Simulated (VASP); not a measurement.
A run of VASP 6.6.1 is set up as follows.

File INCAR:

```
PREC = Accurate
ENCUT = 500
EDIFF = 1E-6
ISMEAR = 0
SIGMA = 0.02
LREAL = False
LASPH = True
NELM = 120
ALGO = Normal
ISIF = 2
LWAVE = False
LCHARG = True
GGA = PE
LELF = True
LVHAR = True
NBANDS = 25
GGA_COMPAT = False
```

Contents of KPOINTS:

```
regular mesh
0
Gamma
  6 6 6
```

The input POSCAR:

```
SiS2
1.0
   -2.8230612204      2.8230612204      4.3632001710
    2.8230612204     -2.8230612204      4.3632001710
    2.8230612204      2.8230612204     -4.3632001710
Si S
2 4
Direct
    0.0000000000      0.0000000000      0.0000000000
    0.7500000000      0.2500000000      0.5000000000
    0.3750000000      0.3389284095      0.4639284095
    0.6610715905      0.1250000000      0.0360715905
    0.8750000000      0.9110715905      0.5360715905
    0.0889284095      0.6250000000      0.9639284095
```

Potentials or basis: VASP PAW PBE potentials, release 64 (Si, S).

Launch:

```bash
$ cat potpaw_PBE.64/Si/POTCAR potpaw_PBE.64/S/POTCAR > POTCAR
$ mpirun -np 1 vasp_std > vasp.out
```

What does it give for the largest force?

0.029 eV/Å.

Predict the pressure.

-0.2 GPa.

Estimate the band gap on the k mesh.

3.31 eV, indirect (least direct gap 3.39 eV).

Forces on the atoms (eV/Å):
```
Si   0.000  0.000  0.000
Si   0.000  0.000  0.000
S   -0.029  0.000  0.000
S    0.000  0.029  0.000
S    0.029  0.000  0.000
S    0.000 -0.029  0.000
```

A k mesh can miss the band edges. As with any semilocal functional, this PBE gap is likely too small.

Timing: the PBE single point behind this (6 atoms in its input) needed 3.6 min of wall time on one MPI rank of Intel Xeon 8259CL. The host was shared, so the time is rough.
